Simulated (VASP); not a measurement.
# GaN in VASP: single point with PBE

Aim: the single point of GaN with PBE.

Program: VASP 6.6.1. These are calculated values, not measurements. Logs are shortened: lines on timing, memory, paths and dates and some standing lists are left out, and cuts for length are marked.

### Step 1. The cell of the first run

The cell holds a slab with vacuum, 6 atoms: a = 3.216 Å, b = 4.548 Å, c = 19.216 Å, α = 90.00°, β = 90.00°, γ = 90.00°.

### Step 2. Single point, PBE

Contents of POSCAR:

```
GaN
1.0
    3.2162655419      0.0000000000      0.0000000000
    0.0000000000      4.5484863495      0.0000000000
    0.0000000000      0.0000000000     19.2163000000
Ga N
3 3
Direct
    0.2500000000      0.1250000000      0.4163141307
    0.7500000000      0.6250000000      0.5000000000
    0.2500000000      0.1250000000      0.5836858693
    0.7500000000      0.8750000000      0.4163141307
    0.2500000000      0.3750000000      0.5000000000
    0.7500000000      0.8750000000      0.5836858693
```

Contents of INCAR.step1:

```
SYSTEM = GaN
PREC = Accurate ; ENCUT = 520
EDIFF = 1E-6 ; ISMEAR = -1
SIGMA = 0.02 ; LREAL = .False.
LASPH = .True. ; NELM = 80
ALGO = Normal ; ISIF = 2
LWAVE = .False. ; LCHARG = .True.
LDIPOL = .True. ; IDIPOL = 3
DIPOL = 0.5 0.5 0.500 ; GGA = PE
NBANDS = 36
```

Contents of KPOINTS.step1:

```
Automatic mesh
0
Gamma
  8 6 1
  0 0 0
```

Contents of INCAR.step2:

```
SYSTEM = GaN
PREC = Accurate ; ENCUT = 520
EDIFF = 1E-6 ; ISMEAR = -5
SIGMA = 0.02 ; LREAL = .False.
LASPH = .True. ; NELM = 80
ALGO = Normal ; ISIF = 2
LWAVE = .False. ; LCHARG = .False.
LDIPOL = .True. ; IDIPOL = 3
DIPOL = 0.5 0.5 0.500 ; GGA = PE
LORBIT = 11 ; NBANDS = 36
NEDOS = 1001 ; ICHARG = 11
```

Contents of KPOINTS.step2:

```
Automatic mesh
0
Gamma
  12 9 1
  0 0 0
```

Potentials or basis: VASP PAW PBE potentials, release 64 (Ga_d, N).

Command:

```console
> cat potpaw_PBE.64/Ga_d/POTCAR potpaw_PBE.64/N/POTCAR > POTCAR
> cp INCAR.step1 INCAR
> cp KPOINTS.step1 KPOINTS
> mpirun -np 1 vasp_std > vasp.out
> cp INCAR.step2 INCAR
> cp KPOINTS.step2 KPOINTS
> mpirun -np 1 vasp_std > vasp.out
```

OUTCAR:

```text
SYSTEM = GaN
   PREC = Accurate
   ENCUT = 520
   EDIFF = 1E-6
   ISMEAR = -5
   LREAL = .False.
   LASPH = .True.
   NELM = 80
   ISIF = 2
   GGA = PE
   LORBIT = 11
   ICHARG = 11

 ion  position               nearest neighbor table
   1  0.250  0.125  0.416-   5 1.97   4 1.97   4 1.97
   2  0.750  0.625  0.500-   4 1.97   6 1.97   5 1.97   5 1.97
   3  0.250  0.125  0.584-   5 1.97   6 1.97   6 1.97
   4  0.750  0.875  0.416-   2 1.97   1 1.97   1 1.97
   5  0.250  0.375  0.500-   1 1.97   3 1.97   2 1.97   2 1.97
   6  0.750  0.875  0.584-   2 1.97   3 1.97   3 1.97

  LATTYP: Found a simple orthorhombic cell.
 ALAT       =     3.2162655419
 B/A-ratio  =     1.4142135624
 C/A-ratio  =     5.9747243347

  Lattice vectors:

 A1 = (   3.2162655419,   0.0000000000,   0.0000000000)
 A2 = (   0.0000000000,   4.5484863495,   0.0000000000)
 A3 = (   0.0000000000,   0.0000000000,  19.2163000000)

Analysis of symmetry for initial positions (statically):
=====================================================================
 Subroutine PRICEL returns:
 Original cell was already a primitive cell.

 Routine SETGRP: Setting up the symmetry group for a
 simple orthorhombic supercell.

 Subroutine GETGRP returns: Found  4 space group operations
 (whereof  2 operations were pure point group operations)
 out of a pool of  8 trial point group operations.

The static configuration has the point symmetry C_1h.
 The point group associated with its full space group is C_2v.

Analysis of symmetry for dynamics (positions and initial velocities):
=====================================================================
 Subroutine PRICEL returns:
 Original cell was already a primitive cell.

 Routine SETGRP: Setting up the symmetry group for a
 simple orthorhombic supercell.

 Subroutine GETGRP returns: Found  4 space group operations
 (whereof  2 operations were pure point group operations)
 out of a pool of  8 trial point group operations.

The dynamic configuration has the point symmetry C_1h.
 The point group associated with its full space group is C_2v.

 Subroutine INISYM returns: Found  4 space group operations
 (whereof  2 operations are pure point group operations),
 and found     1 'primitive' translations

----------------------------------------------------------------------------------------

                                     Primitive cell

  volume of cell :     281.1179

  direct lattice vectors                    reciprocal lattice vectors
     3.216265542  0.000000000  0.000000000     0.310919601  0.000000000  0.000000000
     0.000000000  4.548486350  0.000000000     0.000000000  0.219853358  0.000000000
     0.000000000  0.000000000 19.216300000     0.000000000  0.000000000  0.052039154

  length of vectors
     3.216265542  4.548486350 19.216300000     0.310919601  0.219853358  0.052039154

  position of ions in fractional coordinates (direct lattice)
     0.250000000  0.125000000  0.416314131
     0.750000000  0.625000000  0.500000000
     0.250000000  0.125000000  0.583685869
     0.750000000  0.875000000  0.416314131
     0.250000000  0.375000000  0.500000000
     0.750000000  0.875000000  0.583685869

  ion indices of the primitive-cell ions
   primitive index   ion index
                 1           1
                 2           2
                 3           3
                 4           4
                 5           5
                 6           6

----------------------------------------------------------------------------------------

 KPOINTS: Automatic mesh

Automatic generation of k-mesh.
 Grid dimensions read from file:
 generate k-points for:   12    9    1

 Generating k-lattice:

  Cartesian coordinates                     Fractional coordinates (reciprocal lattice)
     0.025909967  0.000000000  0.000000000     0.083333333  0.000000000  0.000000000
     0.000000000  0.024428151  0.000000000     0.000000000  0.111111111  0.000000000
     0.000000000  0.000000000  0.052039154     0.000000000  0.000000000  1.000000000

  Length of vectors
     0.025909967  0.024428151  0.052039154

  Shift w.r.t. Gamma in fractional coordinates (k-lattice)
     0.000000000  0.000000000  0.000000000

 TETIRR: Found    306 inequivalent tetrahedra from      648

 Subroutine IBZKPT returns following result:
 ===========================================

 Found     35 irreducible k-points:

 Following reciprocal coordinates:
            Coordinates               Weight
  0.000000  0.000000  0.000000      1.000000
  0.083333  0.000000  0.000000      2.000000
  0.166667  0.000000  0.000000      2.000000
  0.250000  0.000000  0.000000      2.000000
  0.333333  0.000000  0.000000      2.000000
  0.416667  0.000000  0.000000      2.000000
[... 16 lines left out ...]
  0.083333  0.333333  0.000000      4.000000
  0.166667  0.333333  0.000000      4.000000
 [... further k-points ...]
   k-points           NKPTS =     35   k-points in BZ     NKDIM =     35   number of bands    NBANDS=     36
   number of dos      NEDOS =   1001   number of ions     NIONS =      6
   total plane-waves  NPLWV = 124416
   dimension x,y,z NGX =    24 NGY =   36 NGZ =  144
   dimension x,y,z NGXF=    48 NGYF=   72 NGZF=  288
   ions per type =               3   3
   NGX,Y,Z   is equivalent  to a cutoff of  12.41, 13.16, 12.46 a.u.
   NGXF,Y,Z  is equivalent  to a cutoff of  24.81, 26.32, 24.92 a.u.
 SYSTEM =  GaN
   PREC   = accura    normal or accurate (medium, high low for compatibility)
   ISTART =      0    job   : 0-new  1-cont  2-samecut
   ICHARG =     11    charge: 1-file 2-atom 10-const
   ISPIN  =      1    spin polarized calculation?
   LNONCOLLINEAR =      F non collinear calculations
   LSORBIT =      F    spin-orbit coupling
   LASPH  =      T    aspherical Exc in radial PAW
   ENCUT  =  520.0 eV  38.22 Ry    6.18 a.u.   5.98  8.46 35.73*2*pi/ulx,y,z
   NELM   =     80;   NELMIN=  2; NELMDL=  0     # of ELM steps
   EDIFF  = 0.1E-05   stopping-criterion for ELM
   LREAL  =      F    real-space projection
   EDIFFG = 0.1E-04   stopping-criterion for IOM
   NSW    =      0    number of steps for IOM
   IBRION =     -1    ionic relax: 0-MD 1-quasi-New 2-CG
   NFREE  =      0    steps in history (QN), initial steepest desc. (CG)
   ISIF   =      2    stress and relaxation
   ISYM   =      2    0-nonsym 1-usesym 2-fastsym
   POTIM  = 0.5000    time-step for ionic-motion
   TEBEG  =    0.0;   TEEND  =   0.0 temperature during run
   PSTRESS=    0.0 pullay stress
   NELECT =      54.0000    total number of electrons
   NUPDOWN=      -1.0000    fix difference up-down
   EMIN   =  10.00;   EMAX   =-10.00  energy-range for DOS
   EFERMI =   0.00;   METHOD = LEGACY
   ISMEAR =    -5;   SIGMA  =   0.02  broadening in eV -4-tet -1-fermi 0-gaus
   EFERMI_NEDOS =   21; number of points for ismear=-14 and -15
   IALGO  =     38    algorithm
   IMIX   =      4    mixing-type and parameters
     AMIX     =   0.40;   BMIX     =  1.00
     AMIX_MAG =   1.60;   BMIX_MAG =  1.00
  volume/ion in A,a.u.               =      46.85       316.18
  Fermi-wavevector in a.u.,A,eV,Ry     =   0.944590  1.785016 12.139796  0.892250
  Thomas-Fermi vector in A             =   2.072409
   LORBIT       =     11    0 simple, 1 ext, 2 COOP (PROOUT), +10 PAW based schemes
   GGA     = PE    functional components
   LHFCALC =     F    Hartree Fock is set to
   AEXX    =    0.0000 exact exchange contribution
   IVDW    =     0    specifies the selected vdW correction
   LEPSILON=     F    determine dielectric tensor
   LRPA    =     F    only Hartree local field effects (RPA)
 non-spin polarized calculation
 Fermi weights with tetrahedron method with Bloechl corrections
  energy-cutoff  :      520.00
  volume of cell :      281.12
 maximum number of plane-waves:      7632
 NGX is ok and might be reduce to    24

 number of electron      54.0000037 magnetization

 dipolmoment           0.000000      0.000000      0.000000 electrons x Angstroem

 Free energy of the ion-electron system (eV)
  ---------------------------------------------------
  ext. energy  EPLUGINS =         0.00000000
  ---------------------------------------------------
  free energy    TOTEN  =       -32.37177813 eV

  energy without entropy =      -32.37177813  energy(sigma->0) =      -32.37177813

 E-fermi :  -2.2891     XC(G=0):  -3.7981

 val. band max:       -2.2903780907   @ k =   0.5000   0.4444   0.0000
 cond. band min:      -2.2361866942   @ k =   0.0000   0.0000   0.0000
 fundamental gap:      0.0541913965
 Fermi energy:        -2.2890764013

 k-point     1 :       0.0000    0.0000    0.0000
  band No.  band energies     occupation
      1     -18.1886      2.00000
      2     -17.2727      2.00000
      3     -17.2153      2.00000
      4     -16.6210      2.00000
      5     -16.5517      2.00000
      6     -16.5373      2.00000
[... 28 lines left out ...]
     35       4.3275      0.00000
     36       4.5187      0.00000

 k-point     2 :       0.0833    0.0000    0.0000
  band No.  band energies     occupation
      1     -18.1634      2.00000
      2     -17.2636      2.00000
      3     -17.2101      2.00000
      4     -16.6200      2.00000
      5     -16.5697      2.00000
      6     -16.5386      2.00000
[... 28 lines left out ...]
     35       4.4744      0.00000
     36       4.7239      0.00000
[... 817 lines left out ...]
     35       4.1821      0.00000
     36       5.1173      0.00000

 k-point    24 :       0.1667    0.3333    0.0000
  band No.  band energies     occupation
      1     -18.0481      2.00000
      2     -17.2152      2.00000
      3     -17.2075      2.00000
      4     -16.6038      2.00000
      5     -16.5981      2.00000
      6     -16.5440      2.00000
[... 28 lines left out ...]
     35       4.4934      0.00000
     36       5.1166      0.00000

 [... further k-points ...]

------------------------ aborting loop because EDIFF is reached ----------------------------------------

 vacuum level on the upper side and lower side of the slab       (xc-potential included)        -0.077        -0.077

  FORCE on cell =-STRESS in cart. coord.  units (eV):
  Direction    XX          YY          ZZ          XY          YZ          ZX
  --------------------------------------------------------------------------------------
  -------------------------------------------------------------------------------------
  Total       -3.8456715     -6.2335391     -0.7068435      0.0000000      0.0000000      0.0000000
  in kB      -21.9176609    -35.5268505     -4.0285175      0.0000000      0.0000000      0.0000000
  external PRESSURE =     -20.4910097 kB  Pullay stress =       0.0000000 kB

 VOLUME and BASIS-vectors are now :
 -----------------------------------------------------------------------------
  energy-cutoff  :      520.00
  volume of cell :      281.12
      direct lattice vectors                 reciprocal lattice vectors
     3.216265542  0.000000000  0.000000000     0.310919601  0.000000000  0.000000000
     0.000000000  4.548486350  0.000000000     0.000000000  0.219853358  0.000000000
     0.000000000  0.000000000 19.216300000     0.000000000  0.000000000  0.052039154

 POSITION                                       TOTAL-FORCE (eV/Angst)
 -----------------------------------------------------------------------------------
      0.80407      0.56856      8.00002         0.000000     -2.563441      1.136265
      2.41220      2.84280      9.60815        -0.000000      0.842355      0.000000
      0.80407      0.56856     11.21628         0.000000     -2.563441     -1.136265
      2.41220      3.97993      8.00002        -0.000000      1.626873     -1.014212
      0.80407      1.70568      9.60815        -0.000000      1.030782      0.000000
      2.41220      3.97993     11.21628        -0.000000      1.626873      1.014212
 -----------------------------------------------------------------------------------
    total drift:                                0.000000      0.000542     -0.000000

  FREE ENERGIE OF THE ION-ELECTRON SYSTEM (eV)
  ---------------------------------------------------
  free  energy   TOTEN  =       -32.3717781337 eV

  energy  without entropy=      -32.3717781337  energy(sigma->0) =      -32.37177813

 vacuum level on the upper side and lower side of the slab         2.525         2.525

 total charge

# of ion       s       p       d       tot
------------------------------------------
    1        0.848   0.698  10.087  11.634
    2        0.785   0.841  10.151  11.777
    3        0.848   0.698  10.087  11.634
    4        1.256   2.364   0.000   3.619
    5        1.247   2.456   0.000   3.703
    6        1.256   2.364   0.000   3.619
--------------------------------------------------
tot          6.239   9.421  30.326  45.986
```

It took 9.8 min on 1 thread of Oxide Virtual Turin-like, shared host; peak memory 0.45 GiB.

What came out:

* Valence electrons inside the program's atomic spheres: Ga 11.63, 11.78 (each value once); N 3.62, 3.70 (each value once)
